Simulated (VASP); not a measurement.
# Si8ClO15 (a cell with a defect) in VASP: notebook

The runs below take Si8ClO15 (a cell with a defect) through single point, with PBE.

Program: VASP 6.6.1. These are calculated values, not measurements. Logs are shortened: lines on timing, memory, paths and dates and some standing lists are left out, and cuts for length are marked.

**1. The cell of the first run**

The cell holds a defect, 24 atoms: a = 8.726 Å, b = 8.726 Å, c = 7.186 Å, α = 65.69°, β = 65.69°, γ = 48.63°.

**2. Single point, PBE**

INCAR reads:

```
SYSTEM = Si8ClO15
PREC = Accurate
ENCUT = 520
EDIFF = 1E-6
ISMEAR = 0
SIGMA = 0.01
LREAL = .False.
LASPH = .True.
NELM = 120
ALGO = Normal
ISIF = 2
LWAVE = .False.
LCHARG = .False.
GGA = PE
NBANDS = 82
NELECT = 128.0
GGA_COMPAT = .False.
```

KPOINTS reads:

```
Automatic mesh
0
Gamma
  1 1 1
  0.25 0.25 0.25
```

POSCAR reads:

```
Si8ClO15
1.0
    0.0000000000      5.0813926900      7.0944098900
    5.0813926900      0.0000000000      7.0944098900
    5.0813926900      5.0813926900      0.0000000000
Si O Cl
8 15 1
Direct
    0.2314089745      0.2648806278      0.4606038273
    0.7524148853      0.7504593601      0.9391808340
    0.0656752574      0.6750330050      0.1337128993
    0.5809598557      0.1701090057      0.6124892205
    0.3952108095      0.8721736777      0.3342805816
    0.9310386632      0.3131854466      0.8874827063
   -0.0031141221      0.0043475482      0.2953318854
    0.5106445687      0.4541665553      0.8459571897
    0.0897348894      0.2223841921      0.6773751661
    0.5664983221      0.7643452284      0.1415792902
    0.4913594072      0.3273903391      0.7594280739
    0.9758092155      0.8565371342      0.2431454273
    0.3995157938      0.2713017287      0.4953095765
    0.9084062236      0.7613160279      0.9923951452
    0.1989451794      0.8658122276      0.4055109667
    0.7188197200      0.3313171745      0.9280028048
    0.0428071113      0.1492567786      0.0845579563
    0.3551039858      0.0798399051      0.3331847064
    0.8750465842      0.5369787873      0.8642469534
    0.2982078667      0.6041245270      0.9897938993
    0.7845803303      0.1515537647      0.4476449584
    0.0811877441      0.4800658608      0.3138490293
    0.6404389312      0.9448026046      0.7545565064
    0.5732583955      0.6634119218      0.5827519822
```

Potentials or basis: VASP PAW PBE potentials, release 64 (Si, O, Cl).

On the command line:

```console
> cat potpaw_PBE.64/Si/POTCAR potpaw_PBE.64/O/POTCAR potpaw_PBE.64/Cl/POTCAR > POTCAR
> mpirun -np 1 vasp_std > vasp.out
```

OUTCAR:

```text
SYSTEM = Si8ClO15
   PREC = Accurate
   ENCUT = 520
   EDIFF = 1E-6
   ISMEAR = 0
   LREAL = .False.
   LASPH = .True.
   NELM = 120
   ISIF = 2
   GGA = PE
   NELECT = 128.0

 ion  position               nearest neighbor table
   1  0.231  0.265  0.461-  22 1.62   9 1.62  13 1.62  18 1.65   6 3.07   3 3.07   5 3.10   4 3.14

   2  0.752  0.750  0.939-  23 1.62  19 1.62  14 1.62  10 1.64   5 3.12   4 3.12   3 3.14
   3  0.066  0.675  0.134-  22 1.62  12 1.62  14 1.62  20 1.65   1 3.07   8 3.14   7 3.14   2 3.14

   4  0.581  0.170  0.612-  23 1.62  21 1.62  13 1.62  11 1.64   7 3.07   2 3.12   1 3.14   8 3.15

   5  0.395  0.872  0.334-  10 1.60  18 1.60  15 1.61  24 2.19   7 2.95   1 3.10   2 3.12
   6  0.931  0.313  0.887-  19 1.62  17 1.62   9 1.62  16 1.66   7 3.00   1 3.07   8 3.11
   7  0.997  0.004  0.295-  12 1.61  21 1.62  17 1.63  15 1.66   5 2.95   6 3.00   4 3.07   3 3.14

   8  0.511  0.454  0.846-  11 1.59  20 1.60  16 1.61  24 2.20   6 3.11   3 3.14   4 3.15
   9  0.090  0.222  0.677-   1 1.62   6 1.62
  10  0.566  0.764  0.142-   5 1.60   2 1.64
  11  0.491  0.327  0.759-   8 1.59   4 1.64
  12  0.976  0.857  0.243-   7 1.61   3 1.62
  13  0.400  0.271  0.495-   4 1.62   1 1.62
  14  0.908  0.761  0.992-   3 1.62   2 1.62
[... 8 lines left out ...]
  23  0.640  0.945  0.755-   4 1.62   2 1.62
  24  0.573  0.663  0.583-   5 2.19   8 2.20

  LATTYP: Found a body centered tetragonal cell.
 ALAT       =     7.1861744579
 C/A-ratio  =     1.9744608015

  Lattice vectors:

 A1 = (  -5.0813926900,   0.0000000000,   7.0944098900)
 A2 = (   5.0813926900,   0.0000000000,   7.0944098900)
 A3 = (   0.0000000000,   5.0813926900,  -7.0944098900)

Analysis of symmetry for initial positions (statically):
=====================================================================
 Subroutine PRICEL returns:
 Original cell was already a primitive cell.

 Routine SETGRP: Setting up the symmetry group for a
 body centered tetragonal supercell.

 Subroutine GETGRP returns: Found  1 space group operations
 (whereof  1 operations were pure point group operations)
 out of a pool of 16 trial point group operations.

The static configuration has the point symmetry C_1 .

Analysis of symmetry for dynamics (positions and initial velocities):
=====================================================================
 Subroutine PRICEL returns:
 Original cell was already a primitive cell.

 Routine SETGRP: Setting up the symmetry group for a
 body centered tetragonal supercell.

 Subroutine GETGRP returns: Found  1 space group operations
 (whereof  1 operations were pure point group operations)
 out of a pool of 16 trial point group operations.

The dynamic configuration has the point symmetry C_1 .

 Subroutine INISYM returns: Found  1 space group operations
 (whereof  1 operations are pure point group operations),
 and found     1 'primitive' translations

----------------------------------------------------------------------------------------

                                     Primitive cell

  volume of cell :     366.3632

  direct lattice vectors                    reciprocal lattice vectors
     0.000000000  5.081392690  7.094409890    -0.098398221  0.098398221  0.070478025
     5.081392690  0.000000000  7.094409890     0.098398221 -0.098398221  0.070478025
     5.081392690  5.081392690  0.000000000     0.098398221  0.098398221 -0.070478025

  length of vectors
     8.726465685  8.726465685  7.186174458     0.155985806  0.155985806  0.155985806

  position of ions in fractional coordinates (direct lattice)
     0.231408974  0.264880628  0.460603827
     0.752414885  0.750459360  0.939180834
     0.065675257  0.675033005  0.133712899
     0.580959856  0.170109006  0.612489221
     0.395210809  0.872173678  0.334280582
     0.931038663  0.313185447  0.887482706
[... 16 lines left out ...]
     0.640438931  0.944802605  0.754556506
     0.573258395  0.663411922  0.582751982

  ion indices of the primitive-cell ions
   primitive index   ion index
                 1           1
                 2           2
                 3           3
                 4           4
                 5           5
                 6           6
[... 16 lines left out ...]
                23          23
                24          24

----------------------------------------------------------------------------------------

 KPOINTS: Automatic mesh

Automatic generation of k-mesh.
 Grid dimensions read from file:
 generate k-points for:    1    1    1

 Generating k-lattice:

  Cartesian coordinates                     Fractional coordinates (reciprocal lattice)
    -0.098398221  0.098398221  0.070478025     1.000000000  0.000000000  0.000000000
     0.098398221 -0.098398221  0.070478025     0.000000000  1.000000000  0.000000000
     0.098398221  0.098398221 -0.070478025    -0.000000000 -0.000000000  1.000000000

  Length of vectors
     0.155985806  0.155985806  0.155985806

[... 44 lines left out ...]
   NUPDOWN=      -1.0000    fix difference up-down
   EMIN   =  10.00;   EMAX   =-10.00  energy-range for DOS
   EFERMI =   0.00;   METHOD = LEGACY
   ISMEAR =     0;   SIGMA  =   0.01  broadening in eV -4-tet -1-fermi 0-gaus
   EFERMI_NEDOS =   21; number of points for ismear=-14 and -15
   IALGO  =     38    algorithm
   IMIX   =      4    mixing-type and parameters
     AMIX     =   0.40;   BMIX     =  1.00
     AMIX_MAG =   1.60;   BMIX_MAG =  1.00
  volume/ion in A,a.u.               =      15.27       103.01
  Fermi-wavevector in a.u.,A,eV,Ry     =   1.153031  2.178912 18.088672  1.329480
  Thomas-Fermi vector in A             =   2.289678
   LORBIT       =      0    0 simple, 1 ext, 2 COOP (PROOUT), +10 PAW based schemes
   GGA     = PE    functional components
   LHFCALC =     F    Hartree Fock is set to
   AEXX    =    0.0000 exact exchange contribution
   IVDW    =     0    specifies the selected vdW correction
   LEPSILON=     F    determine dielectric tensor
   LRPA    =     F    only Hartree local field effects (RPA)
 non-spin polarized calculation
 Gauss-broadening in eV      SIGMA  =   0.01
  energy-cutoff  :      520.00
  volume of cell :      366.36
 maximum number of plane-waves:      9873
 NGX is ok and might be reduce to    70

 number of electron     128.0000005 magnetization

 Free energy of the ion-electron system (eV)
  ---------------------------------------------------
  ext. energy  EPLUGINS =         0.00000000
  ---------------------------------------------------
  free energy    TOTEN  =      -185.65002972 eV

  energy without entropy =     -185.65002972  energy(sigma->0) =     -185.65002972

 E-fermi :  -0.0097     XC(G=0):  -8.2491

 val. band max:       -0.1183185216   @ k =   0.2500  -0.0000   0.0000
 cond. band min:       5.6101889226   @ k =   0.2500  -0.0000   0.0000
 fundamental gap:      5.7285074442
 Fermi energy:        -0.0096542216

 k-point     1 :       0.2500    0.2500    0.2500
  band No.  band energies     occupation
      1     -19.2020      2.00000
      2     -18.8027      2.00000
      3     -18.6519      2.00000
      4     -18.5517      2.00000
      5     -18.3202      2.00000
      6     -18.1730      2.00000
[... 68 lines left out ...]
     75       9.3021      0.00000
     76       9.4657      0.00000

 k-point     2 :       0.2500   -0.0000    0.0000
  band No.  band energies     occupation
      1     -19.2017      2.00000
      2     -18.8027      2.00000
      3     -18.6501      2.00000
      4     -18.5534      2.00000
      5     -18.3240      2.00000
      6     -18.1751      2.00000
[... 68 lines left out ...]
     75       9.3194      0.00000
     76       9.4410      0.00000

 k-point     3 :      -0.0000   -0.0000   -0.2500
  band No.  band energies     occupation
      1     -19.2111      2.00000
      2     -18.7862      2.00000
      3     -18.6200      2.00000
      4     -18.5630      2.00000
      5     -18.3010      2.00000
      6     -18.2510      2.00000
[... 68 lines left out ...]
     75       9.3012      0.00000
     76       9.3957      0.00000

 k-point     4 :      -0.0000    0.2500    0.0000
  band No.  band energies     occupation
      1     -19.2119      2.00000
      2     -18.7871      2.00000
      3     -18.6138      2.00000
      4     -18.5682      2.00000
      5     -18.2952      2.00000
      6     -18.2524      2.00000
[... 68 lines left out ...]
     75       9.2276      0.00000
     76       9.4606      0.00000
 [bands above 76 left out]

------------------------ aborting loop because EDIFF is reached ----------------------------------------

  FORCE on cell =-STRESS in cart. coord.  units (eV):
  Direction    XX          YY          ZZ          XY          YZ          ZX
  --------------------------------------------------------------------------------------
  -------------------------------------------------------------------------------------
  Total       -5.9980608     -4.5358280     -6.0193656     -0.0724915     -3.8763153     -0.1641880
  in kB      -26.2306865    -19.8360582    -26.3238565     -0.3170196    -16.9518808     -0.7180262
  external PRESSURE =     -24.1302004 kB  Pullay stress =       0.0000000 kB

 VOLUME and BASIS-vectors are now :
 -----------------------------------------------------------------------------
  energy-cutoff  :      520.00
  volume of cell :      366.36
      direct lattice vectors                 reciprocal lattice vectors
     0.000000000  5.081392690  7.094409890    -0.098398221  0.098398221  0.070478025
     5.081392690  0.000000000  7.094409890     0.098398221 -0.098398221  0.070478025
     5.081392690  5.081392690  0.000000000     0.098398221  0.098398221 -0.070478025

 POSITION                                       TOTAL-FORCE (eV/Angst)
 -----------------------------------------------------------------------------------
      3.68647      3.51639      3.52088        -0.031161      0.005955      0.012764
      8.58573      8.59566     10.66201        -0.001160     -0.003506     -0.005728
      4.10956      1.01317      5.25489         0.018736     -0.035260      0.024811
      3.97669      6.06438      5.32839         0.037342     -0.034302      0.006395
      6.13047      3.70683      8.99135        -0.025060      0.070119     -0.001631
      6.10107      9.24062      8.82704        -0.012298      0.008134     -0.015341
[... 16 lines left out ...]
      8.63511      7.08852     11.24635         0.010953      0.019627      0.004476
      6.33225      5.87414      8.77345        -0.008824      0.014468     -0.026388
 -----------------------------------------------------------------------------------
    total drift:                               -0.000404     -0.002492      0.001668

  FREE ENERGIE OF THE ION-ELECTRON SYSTEM (eV)
  ---------------------------------------------------
  free  energy   TOTEN  =      -185.6500297220 eV

  energy  without entropy=     -185.6500297220  energy(sigma->0) =     -185.65002972
```

It took 5.5 min on 1 thread of Intel Xeon 8481C, shared host; peak memory 0.62 GiB.

What came out:

* Free energy: -185.6500 eV
* Largest force: 0.074 eV/Å

Forces in eV/Å, atoms in the order of the input:
```
Si  -0.031  0.006  0.013
Si  -0.001 -0.004 -0.006
Si   0.019 -0.035  0.025
Si   0.037 -0.034  0.006
Si  -0.025  0.070 -0.002
Si  -0.012  0.008 -0.015
Si   0.010  0.009 -0.021
Si   0.004 -0.035  0.030
O    0.006 -0.004  0.001
O   -0.017  0.002  0.039
O   -0.029 -0.005  0.001
O   -0.001  0.003  0.009
O   -0.007  0.004 -0.026
O   -0.007  0.006 -0.017
O    0.011 -0.016 -0.026
O   -0.003  0.016  0.030
O    0.000  0.007 -0.004
O    0.030 -0.004  0.012
O    0.001 -0.017 -0.004
O    0.018 -0.010 -0.022
O   -0.011  0.004 -0.006
O    0.007 -0.004  0.004
O    0.011  0.020  0.004
Cl  -0.009  0.014 -0.026
```

Levels at points of the mesh, in eV from the Fermi level:
| k point | band 61 | band 62 | band 63 | band 64 | band 65 | band 66 | band 67 | band 68 |
| --- | --- | --- | --- | --- | --- | --- | --- | --- |
| (0.25, 0.25, 0.25) | -0.48 | -0.37 | -0.30 | -0.12 | 5.62 | 6.64 | 7.02 | 7.82 |

Caveat: the cell carries a net charge on a neutralising background, which shifts energy and pressure; the cell is charged against a uniform background, so pressure and absolute levels hang on convention.

**3. Single point, PBE**

INCAR: that of step 2 with these lines changed.

```diff
@@ -14,4 +14,4 @@
 GGA = PE
+NELECT = 130.0
 NBANDS = 82
-NELECT = 128.0
 GGA_COMPAT = .False.
```

KPOINTS is that of step 2.

POSCAR reads:

```
Si8ClO15
1.0
    0.0000000000      5.0813926900      7.0944098900
    5.0813926900      0.0000000000      7.0944098900
    5.0813926900      5.0813926900      0.0000000000
Si O Cl
8 15 1
Direct
    0.2336260883      0.2692878493      0.4557486323
    0.7498684282      0.7602477914      0.9307218600
    0.0700500140      0.6779432082      0.1292174881
    0.5881508611      0.1759770979      0.6098921761
    0.4008741943      0.8680524723      0.3315284608
    0.9223427930      0.3242451887      0.8813909377
   -0.0021778694      0.0132268228      0.2828259462
    0.5112969537      0.3326089555      0.9925484840
    0.0885155346      0.2315790848      0.6742629992
    0.5369486905      0.8086884412      0.1039078703
    0.5065507376      0.3176226001      0.7623632581
    0.9719991626      0.8706178205      0.2285482409
    0.3997431694      0.2662304013      0.5083829513
    0.8973288397      0.7658377245      1.0052931391
    0.2000336549      0.8656213286      0.3925479267
    0.7113105824      0.3564090380      0.9127493485
    0.0459128445      0.1562016440      0.0733112792
    0.3249291059      0.0909846522      0.3392739554
    0.8820893401      0.5381199985      0.8704774821
    0.2976318008      0.5977114549      0.9831160387
    0.7829304205      0.1679112381      0.4282133766
    0.0735858221      0.4960811245      0.3272415325
    0.6795640134      0.9332483581      0.7204490087
    0.5912943124      0.6504142795      0.5355440762
```

Potentials or basis: VASP PAW PBE potentials, release 64 (Si, O, Cl).

On the command line:

```console
> cat potpaw_PBE.64/Si/POTCAR potpaw_PBE.64/O/POTCAR potpaw_PBE.64/Cl/POTCAR > POTCAR
> mpirun -np 1 vasp_std > vasp.out
```

Wall time 6.5 min (1 thread of Intel Xeon 8481C, shared host); peak memory 0.62 GiB.

Results (log left out):

| Item | Value |
| --- | --- |
| Free energy | -177.9683 eV |
| Largest force | 0.129 eV/Å |

Forces on the atoms (eV/Å):
```
Si  -0.062 -0.023 -0.003
Si  -0.031 -0.006  0.007
Si   0.045 -0.046 -0.009
Si  -0.002 -0.055  0.023
Si  -0.003  0.129 -0.010
Si  -0.017 -0.009  0.022
Si   0.006  0.005 -0.010
Si   0.031  0.045  0.023
O    0.027  0.010  0.016
O   -0.011  0.004  0.044
O    0.001  0.011 -0.067
O   -0.004  0.025  0.002
O    0.017  0.002  0.059
O    0.008  0.002 -0.026
O    0.000  0.002 -0.013
O    0.027  0.020  0.003
O   -0.001 -0.008 -0.005
O   -0.009  0.000 -0.051
O    0.004  0.001 -0.025
O   -0.030 -0.004  0.031
O   -0.018 -0.002 -0.021
O    0.006 -0.022  0.001
O    0.010  0.003  0.010
Cl   0.004 -0.084 -0.002
```

Levels at points of the mesh, in eV from the Fermi level:
| k point | band 61 | band 62 | band 63 | band 64 | band 65 | band 66 | band 67 | band 68 | band 69 | band 70 |
| --- | --- | --- | --- | --- | --- | --- | --- | --- | --- | --- |
| (0.25, 0.25, 0.25) | -3.42 | -3.39 | -3.30 | -3.04 | -0.06 | 3.18 | 4.41 | 4.69 | 4.84 | 5.28 |

Caveat: the cell carries a net charge on a neutralising background, which shifts energy and pressure; the cell is charged against a uniform background, so pressure and absolute levels hang on convention.

**4. Single point, PBE, collinear spin**

INCAR reads:

```
SYSTEM = Si8ClO15
PREC     = Accurate       ! precision mode
ENCUT    = 520            ! plane-wave cutoff, eV
EDIFF    = 1E-6           ! SCF threshold, eV
ISMEAR   = -1             ! smearing method
SIGMA    = 0.01           ! smearing width, eV
LREAL    = .False.        ! projectors in reciprocal space
LASPH    = .True.         ! aspherical terms in the spheres
NELM     = 200            ! most SCF steps
ALGO     = Normal         ! electronic algorithm
ISIF     = 2              ! what is computed and relaxed
LWAVE    = .False.        ! write WAVECAR
LCHARG   = .False.        ! write CHGCAR
ISPIN    = 2              ! spin polarisation
MAGMOM   = 0 0 0 0 0 0 0 0.12 0 0 0.07 0 0 0 0 0.04 0 0 0 0.05 0 0 0 0.07 ! initial moments
LORBIT   = 11             ! projections on sites
NUPDOWN  = 1.0            ! fixed moment
GGA      = PE             ! functional
NBANDS   = 86             ! bands
GGA_COMPAT= .False.
```

KPOINTS reads:

```
Automatic mesh
0
Gamma
  1 1 1
  0 0 0
```

POSCAR reads:

```
Si8ClO15
1.0
    0.0000000000      5.0813926894      7.0944098913
    5.0813926894      0.0000000000      7.0944098913
    5.0813926894      5.0813926894      0.0000000000
Si O Cl
8 15 1
Direct
    0.2266013374      0.2653339310      0.4666366374
    0.7598945069      0.7405521252      0.9369562168
    0.0649608373      0.6668910212      0.1547295317
    0.5951645794      0.1512455084      0.6149056264
    0.3966139328      0.8930664381      0.3201269892
    0.9265184530      0.3048530870      0.8873751877
    0.0017693032      0.0067449107      0.2961700051
    0.5017629621      0.4473473186      0.8378995261
    0.0986001178      0.2040154963      0.6845090884
    0.5432267284      0.8017295931      0.1094869227
    0.4987111448      0.2765239896      0.7963531381
    0.9791297437      0.8656465399      0.2331256349
    0.4154514220      0.2408445505      0.5013019934
    0.9123841095      0.7366450641      1.0163744870
    0.2056241581      0.8711756335      0.4018748701
    0.7187124613      0.3238284787      0.9185457446
    0.0432850780      0.1502355668      0.0828982407
    0.3102150478      0.1297580403      0.2990035316
    0.8737253200      0.5245507246      0.8741932872
    0.3057225203      0.5577454334      1.0280879767
    0.7849791378      0.1599614204      0.4437605765
    0.0577698383      0.5038512781      0.3676375321
    0.6988103914      0.9081213783      0.7220714412
    0.5894693636      0.7301543876      0.5262343955
```

On the command line:

```console
> cat potpaw_PBE.64/Si/POTCAR potpaw_PBE.64/O/POTCAR potpaw_PBE.64/Cl/POTCAR > POTCAR
> mpirun -np 1 vasp_gam > vasp.out
```

It took 3.8 min on 1 thread of Intel Xeon 8481C, shared host; peak memory 0.75 GiB.

It converged, with:

- Free energy: -181.0292 eV
- Pressure: 1.8 GPa
- Largest force: 0.113 eV/Å
- Net moment: 1.00 μB per cell
- Site moments: Si +0.00, -0.00, +0.28 (each value once); O +0.00, +0.06, +0.04, +0.05 (each value once); Cl +0.07 μB
- Valence electrons inside the program's atomic spheres: Si 1.62, 1.60, 1.57 (each value once); O 5.23, 5.20, 5.25, 5.24, 5.22, 5.26 (each value once); Cl 5.17

Forces on the atoms (eV/Å):
```
Si  -0.023  0.010  0.000
Si   0.006  0.005 -0.023
Si   0.056 -0.051 -0.021
Si  -0.018 -0.037 -0.030
Si  -0.055  0.079 -0.005
Si  -0.030  0.031  0.042
Si   0.003  0.004  0.009
Si   0.019  0.088 -0.068
O    0.017  0.000  0.003
O   -0.006  0.021  0.038
O    0.011 -0.039  0.045
O   -0.014 -0.017  0.012
O    0.008  0.004 -0.013
O    0.000  0.044  0.014
O    0.018  0.000 -0.030
O    0.014 -0.072  0.036
O    0.002  0.011 -0.026
O    0.054 -0.005  0.040
O    0.015 -0.034 -0.024
O   -0.062 -0.028  0.061
O   -0.014  0.004  0.008
O    0.019  0.010 -0.009
O    0.004  0.007  0.006
Cl  -0.025 -0.036 -0.067
```

Stress tensor (GPa, compression positive):
```
 0.61 -0.57  0.39
-0.57  1.86 -4.07
 0.39 -4.07  3.03
```

Caveat: the k points lie up to 0.98 Å⁻¹ apart, too coarse for converged energies, forces and pressures; the total moment is fixed, so each spin has its own Fermi level and the state may be an excited one.
